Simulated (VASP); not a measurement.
LaHf7O15 (a cell with a defect), 23 atoms in the cell. The cell holds a defect, 23 atoms: a = 7.471 Å, b = 6.784 Å, c = 7.336 Å, α = 63.75°, β = 65.72°, γ = 61.72°. 

- Program: VASP 6.6.1
- Task: single point
- Functional: PBE
- Potentials or basis: VASP PAW PBE potentials, release 64 (Hf_pv, La, O)
- Cutoff: 520 eV
- k mesh: 1 × 1 × 1
- Occupations: fermi-dirac, width 0.01 eV
- Spin: collinear spin
- Starting moments: [0.0, 0.03, 0.0, 0.04, 0.0, 0.02, 0.0, 0.04, 0.0, 0.0, 0.0, 0.01, 0.0, 0.01, 0.01, 0.01, 0.0, 0.0, 0.03, 0.02, 0.01, 0.0, 0.01] μB
- Fixed moment: 1 μB
- Dipole correction: no
- Further INCAR settings: ALGO = Normal; EDIFF = 1e-06; NBANDS = 106

Potentials or basis: VASP PAW PBE potentials, release 64 (Hf_pv, La, O).

The run is started by

```bash
$ cat potpaw_PBE.64/Hf_pv/POTCAR potpaw_PBE.64/La/POTCAR potpaw_PBE.64/O/POTCAR > POTCAR
$ mpirun -np 1 vasp_gam > vasp.out
```

Hardware: 1 thread of Intel(R) Xeon(R) Processor (Emerald Rapids) (shared host).

Task: How long does it take, and how much memory?

Result: Run time: 2.6 min on 1 thread of Intel(R) Xeon(R) Processor (Emerald Rapids), on a shared host, peak memory 0.5 GiB. Counts: scf iterations 17, k points 1.
